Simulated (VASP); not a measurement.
# HoFe3B2 (P1) in VASP: single point with PBE

Aim: the single point of HoFe3B2 with PBE.

Program: VASP 6.6.1. These are calculated values, not measurements. Logs are shortened: lines on timing, memory, paths and dates and some standing lists are left out, and cuts for length are marked.

## (1) The cell of the first run

The typed cell holds 6 atoms: a = 5.037 Å, b = 5.011 Å, c = 2.980 Å, α = 90.26°, β = 90.18°, γ = 60.48°.

## (2) Single point, PBE, collinear spin, ferrimagnetic start

Contents of INCAR:

```
ALGO = Normal ; EDIFF = 1E-7
ENCUT = 520 ; GGA = PE
ISIF = 2 ; ISMEAR = -1
ISPIN = 2 ; LASPH = True
LCHARG = False ; LMAXMIX = 6
LORBIT = 11 ; LREAL = False
LWAVE = False ; MAGMOM = 4.07 1.11 1.16 0.91 -0.07 -0.06
NBANDS = 38 ; NELM = 150
PREC = Accurate ; SIGMA = 0.1
```

Contents of KPOINTS:

```
Automatic mesh
0
Gamma
  4 4 6
  0.5 0 0.5
```

Contents of POSCAR:

```
HoFe3B2
1.0
    2.5434780000      4.3480220000     -0.0080440000
   -2.5175230000      4.3330370000     -0.0113490000
    0.0019610000     -0.0066430000      2.9803120000
Ho Fe B
1 3 2
Direct
    0.0324470000      0.0134390000      0.0759710000
    0.4888520000      0.5469060000      0.4753790000
    0.4950450000      0.0058770000      0.5379480000
    0.9952030000      0.5041920000      0.5018210000
    0.3254240000      0.3367050000      0.0201370000
    0.6658830000      0.6786610000      0.0337880000
```

Potentials or basis: VASP PAW PBE potentials, release 64 (Ho, Fe, B).

Run with:

```console
$ cat potpaw_PBE.64/Ho/POTCAR potpaw_PBE.64/Fe/POTCAR potpaw_PBE.64/B/POTCAR > POTCAR
$ mpirun -np 1 vasp_std > vasp.out
```

OUTCAR:

```text
EDIFF = 1E-7
   ENCUT = 520
   GGA = PE
   ISIF = 2
   ISMEAR = -1
   ISPIN = 2
   LASPH = True
   LORBIT = 11
   LREAL = False
   NELM = 150
   PREC = Accurate

 ion  position               nearest neighbor table
   1  0.032  0.013  0.076-   2 2.62   5 2.68   4 2.69   3 2.69   6 2.78   3 2.82   6 2.91   4 2.93
                             2 2.94   4 2.94   5 2.96   2 2.97   3 3.06   4 3.15   3 3.16   2 3.26
   2  0.489  0.547  0.475-   6 1.89   5 2.11   6 2.14   5 2.30   3 2.32   4 2.45   4 2.60   1 2.62
                             3 2.70   1 2.94   1 2.97   1 3.26
   3  0.495  0.006  0.538-   5 2.03   6 2.06   6 2.07   5 2.12   2 2.32   4 2.53   4 2.54   1 2.69
                             2 2.70   1 2.82   1 3.06   1 3.16
   4  0.995  0.504  0.502-   6 2.01   5 2.04   5 2.12   6 2.15   2 2.45   3 2.53   3 2.54   2 2.60
                             1 2.69   1 2.93   1 2.94   1 3.15
   5  0.325  0.337  0.020-   3 2.03   4 2.04   2 2.11   4 2.12   3 2.12   2 2.30   1 2.68   1 2.96

   6  0.666  0.679  0.034-   2 1.89   4 2.01   3 2.06   3 2.07   2 2.14   4 2.15   1 2.78   1 2.91

  LATTYP: Found a triclinic cell.
 ALAT       =     5.8611165750
 B/A-ratio  =     1.4958257311
 C/A-ratio  =     0.5084901504
 COS(alpha) =     0.0010790568
 COS(beta)  =     0.5112305769
 COS(gamma) =     0.7461328282

  Lattice vectors:

 A1 = (   2.5415170000,   4.3546650000,  -2.9883560000)
 A2 = (   7.6044790000,   4.3630070000,  -0.0047390000)
 A3 = (  -0.0019610000,   0.0066430000,  -2.9803120000)

Analysis of symmetry for initial positions (statically):
=====================================================================
 Subroutine PRICEL returns:
 Original cell was already a primitive cell.

 Routine SETGRP: Setting up the symmetry group for a
 triclinic supercell.

 Subroutine GETGRP returns: Found  1 space group operations
 (whereof  1 operations were pure point group operations)
 out of a pool of  2 trial point group operations.

The static configuration has the point symmetry C_1 .

Analysis of symmetry for dynamics (positions and initial velocities):
=====================================================================
 Subroutine PRICEL returns:
 Original cell was already a primitive cell.

 Routine SETGRP: Setting up the symmetry group for a
 triclinic supercell.

 Subroutine GETGRP returns: Found  1 space group operations
 (whereof  1 operations were pure point group operations)
 out of a pool of  2 trial point group operations.

The dynamic configuration has the point symmetry C_1 .

Analysis of structural, dynamic, and magnetic symmetry:
=====================================================================
 Subroutine PRICEL returns:
 Original cell was already a primitive cell.

 Routine SETGRP: Setting up the symmetry group for a
 triclinic supercell.

 Subroutine GETGRP returns: Found  1 space group operations
 (whereof  1 operations were pure point group operations)
 out of a pool of  2 trial point group operations.

The overall configuration has the point symmetry C_1 .

 Subroutine INISYM returns: Found  1 space group operations
 (whereof  1 operations are pure point group operations),
 and found     1 'primitive' translations

----------------------------------------------------------------------------------------

                                     Primitive cell

  volume of cell :      65.4688

  direct lattice vectors                    reciprocal lattice vectors
     2.543478000  4.348022000 -0.008044000     0.197249960  0.114603854  0.000125660
    -2.517523000  4.333037000 -0.011349000    -0.197932452  0.115785974  0.000388319
     0.001961000 -0.006643000  2.980312000    -0.000221338  0.000750233  0.335537158

  length of vectors
     5.037324722  5.011313251  2.980320049     0.228126294  0.229311574  0.335538070

  position of ions in fractional coordinates (direct lattice)
     0.032447000  0.013439000  0.075971000
     0.488852000  0.546906000  0.475379000
     0.495045000  0.005877000  0.537948000
[... 64 lines left out ...]
 -0.125000  0.250000  0.250000      2.000000
 [... further k-points ...]
   k-points           NKPTS =     48   k-points in BZ     NKDIM =     48   number of bands    NBANDS=     38
   number of dos      NEDOS =    301   number of ions     NIONS =      6
   total plane-waves  NPLWV =  38400
   dimension x,y,z NGX =    40 NGY =   40 NGZ =   24
   dimension x,y,z NGXF=    80 NGYF=   80 NGZF=   48
   ions per type =               1   3   2
   NGX,Y,Z   is equivalent  to a cutoff of  13.20, 13.27, 13.39 a.u.
   NGXF,Y,Z  is equivalent  to a cutoff of  26.40, 26.54, 26.77 a.u.
 SYSTEM =  unknown system
   PREC   = accura    normal or accurate (medium, high low for compatibility)
   ISTART =      0    job   : 0-new  1-cont  2-samecut
   ICHARG =      2    charge: 1-file 2-atom 10-const
   ISPIN  =      2    spin polarized calculation?
   LNONCOLLINEAR =      F non collinear calculations
   LSORBIT =      F    spin-orbit coupling
   LASPH  =      T    aspherical Exc in radial PAW
   ENCUT  =  520.0 eV  38.22 Ry    6.18 a.u.   9.37  9.32  5.54*2*pi/ulx,y,z
   NELM   =    150;   NELMIN=  2; NELMDL= -5     # of ELM steps
   EDIFF  = 0.1E-06   stopping-criterion for ELM
   LREAL  =      F    real-space projection
   EDIFFG = 0.1E-05   stopping-criterion for IOM
   NSW    =      0    number of steps for IOM
   IBRION =     -1    ionic relax: 0-MD 1-quasi-New 2-CG
   NFREE  =      0    steps in history (QN), initial steepest desc. (CG)
   ISIF   =      2    stress and relaxation
   ISYM   =      2    0-nonsym 1-usesym 2-fastsym
   POTIM  = 0.5000    time-step for ionic-motion
   TEBEG  =    0.0;   TEEND  =   0.0 temperature during run
   PSTRESS=    0.0 pullay stress
   NELECT =      51.0000    total number of electrons
   NUPDOWN=      -1.0000    fix difference up-down
   EMIN   =  10.00;   EMAX   =-10.00  energy-range for DOS
   EFERMI =   0.00;   METHOD = LEGACY
   ISMEAR =    -1;   SIGMA  =   0.10  broadening in eV -4-tet -1-fermi 0-gaus
   EFERMI_NEDOS =   21; number of points for ismear=-14 and -15
   IALGO  =     38    algorithm
   IMIX   =      4    mixing-type and parameters
     AMIX     =   0.40;   BMIX     =  1.00
     AMIX_MAG =   1.60;   BMIX_MAG =  1.00
  volume/ion in A,a.u.               =      10.91        73.63
  Fermi-wavevector in a.u.,A,eV,Ry     =   1.506330  2.846550 30.872010  2.269029
  Thomas-Fermi vector in A             =   2.617061
   LORBIT       =     11    0 simple, 1 ext, 2 COOP (PROOUT), +10 PAW based schemes
   GGA     = PE    functional components
   LHFCALC =     F    Hartree Fock is set to
   AEXX    =    0.0000 exact exchange contribution
   IVDW    =     0    specifies the selected vdW correction
   LEPSILON=     F    determine dielectric tensor
   LRPA    =     F    only Hartree local field effects (RPA)
 spin polarized calculation
  energy-cutoff  :      520.00
  volume of cell :       65.47
 maximum number of plane-waves:      1774
 NGX is ok and might be reduce to    40
   NGX = 19   NGY = 19   NGZ = 11

 number of electron      50.9999998 magnetization      10.1760137

 number of electron      50.9999997 magnetization       6.5221742

 Free energy of the ion-electron system (eV)
  ---------------------------------------------------
  ext. energy  EPLUGINS =         0.00000000
  ---------------------------------------------------
  free energy    TOTEN  =       -45.91629907 eV

  energy without entropy =      -45.64678298  energy(sigma->0) =      -45.78154102

 E-fermi :   5.7750     XC(G=0): -12.8884

 val. band max:        5.7730699629   @ k =  -0.3750  -0.0000   0.0833
 cond. band min:       5.7802681872   @ k =   0.1250   0.2500   0.4167
 fundamental gap:      0.0071982243
 Fermi energy:         5.7750067318

 spin component 1

 k-point     1 :       0.1250   -0.0000    0.0833
  band No.  band energies     occupation
      1     -41.9068      1.00000
      2     -16.8818      1.00000
      3     -16.8447      1.00000
      4     -16.2917      1.00000
      5      -4.6385      1.00000
      6      -0.8483      1.00000
[... 949 lines left out ...]
     36      10.7145      0.00000
     37      11.4741      0.00000

 [... further k-points ...]

 spin component 2

 k-point     1 :       0.1250   -0.0000    0.0833
  band No.  band energies     occupation
      1     -40.3113      1.00000
      2     -15.8208      1.00000
      3     -15.7839      1.00000
      4     -15.1865      1.00000
      5      -4.6111      1.00000
      6      -0.8257      1.00000
[... 949 lines left out ...]
     36      11.1354      0.00000
     37      11.8733      0.00000

 [... further k-points ...]

 [bands above 37 left out]

------------------------ aborting loop because EDIFF is reached ----------------------------------------

  FORCE on cell =-STRESS in cart. coord.  units (eV):
  Direction    XX          YY          ZZ          XY          YZ          ZX
  --------------------------------------------------------------------------------------
  -------------------------------------------------------------------------------------
  Total        3.5843553      4.3024083      2.7520401     -0.0339099     -0.3276118      0.0921456
  in kB       87.7176449    105.2900994     67.3489265     -0.8298565     -8.0174340      2.2550212
  external PRESSURE =      86.7855569 kB  Pullay stress =       0.0000000 kB

 VOLUME and BASIS-vectors are now :
 -----------------------------------------------------------------------------
  energy-cutoff  :      520.00
  volume of cell :       65.47
      direct lattice vectors                 reciprocal lattice vectors
     2.543478000  4.348022000 -0.008044000     0.197249960  0.114603854  0.000125660
    -2.517523000  4.333037000 -0.011349000    -0.197932452  0.115785974  0.000388319
     0.001961000 -0.006643000  2.980312000    -0.000221338  0.000750233  0.335537158

 POSITION                                       TOTAL-FORCE (eV/Angst)
 -----------------------------------------------------------------------------------
      0.04884      0.19881      0.22600        -1.197136     -1.775005     -1.297636
     -0.13253      4.49215      1.40664         1.321258     -2.696423      2.137524
      1.24540      2.17436      1.59920        -0.334509      1.861297     -0.150917
      1.26295      6.50851      1.48186         0.044813      1.178897      1.104713
     -0.01991      2.87377      0.05358        -0.094600      0.683836     -0.179975
     -0.01482      5.83571      0.08764         0.260174      0.747398     -1.613709
 -----------------------------------------------------------------------------------
    total drift:                                0.000196      0.000190      0.001014

  FREE ENERGIE OF THE ION-ELECTRON SYSTEM (eV)
  ---------------------------------------------------
  free  energy   TOTEN  =       -45.9162990719 eV

  energy  without entropy=      -45.6467829760  energy(sigma->0) =      -45.78154102

 total charge

# of ion       s       p       d       f       tot
--------------------------------------------------
    1        2.103   5.772   0.649  10.164  18.687
    2        0.519   0.645   6.467   0.000   7.631
    3        0.517   0.665   6.455   0.000   7.638
    4        0.507   0.650   6.451   0.000   7.608
    5        0.724   1.093   0.000   0.000   1.817
    6        0.743   1.169   0.000   0.000   1.911
--------------------------------------------------
tot          5.113   9.993  20.022  10.164  45.291

 magnetization (x)

# of ion       s       p       d       f       tot
--------------------------------------------------
    1       -0.001  -0.032  -0.038   3.672   3.601
    2        0.006  -0.009   1.092   0.000   1.089
    3        0.006  -0.008   1.102   0.000   1.100
    4        0.003  -0.010   0.921   0.000   0.913
    5       -0.013  -0.060   0.000   0.000  -0.073
    6       -0.013  -0.055   0.000   0.000  -0.068
--------------------------------------------------
tot         -0.012  -0.175   3.077   3.672   6.562
```

It took 9.2 min on 1 thread of Intel Xeon 6975P-C (Granite Rapids), shared host; peak memory 0.38 GiB.

Results:

| Property | Result |
| --- | --- |
| Free energy | -45.9163 eV |
| Pressure | 8.7 GPa |
| Largest force | 3.686 eV/Å |
| Net moment | 6.52 μB per cell |
| Site moments | Ho +3.60; Fe +1.09, +1.10, +0.91; B -0.07 μB |
| Valence electrons inside the program's atomic spheres | Ho 18.69; Fe 7.63, 7.64, 7.61; B 1.82, 1.91 |

Forces in eV/Å, atoms in the order of the input:
```
Ho  -1.197 -1.775 -1.298
Fe   1.321 -2.696  2.138
Fe  -0.335  1.861 -0.151
Fe   0.045  1.179  1.105
B   -0.095  0.684 -0.180
B    0.260  0.747 -1.614
```

Caveat: the k points lie up to 0.36 Å⁻¹ apart; the magnetic or orbital state may not be the lowest; spin-orbit coupling is left out, which moves the levels of the heavy elements; without U or exact exchange the f levels are misplaced, which can close gaps and shift moments and volumes; forces of over 1 eV/Å act on the atoms, so gaps and moduli don't describe the material at rest.
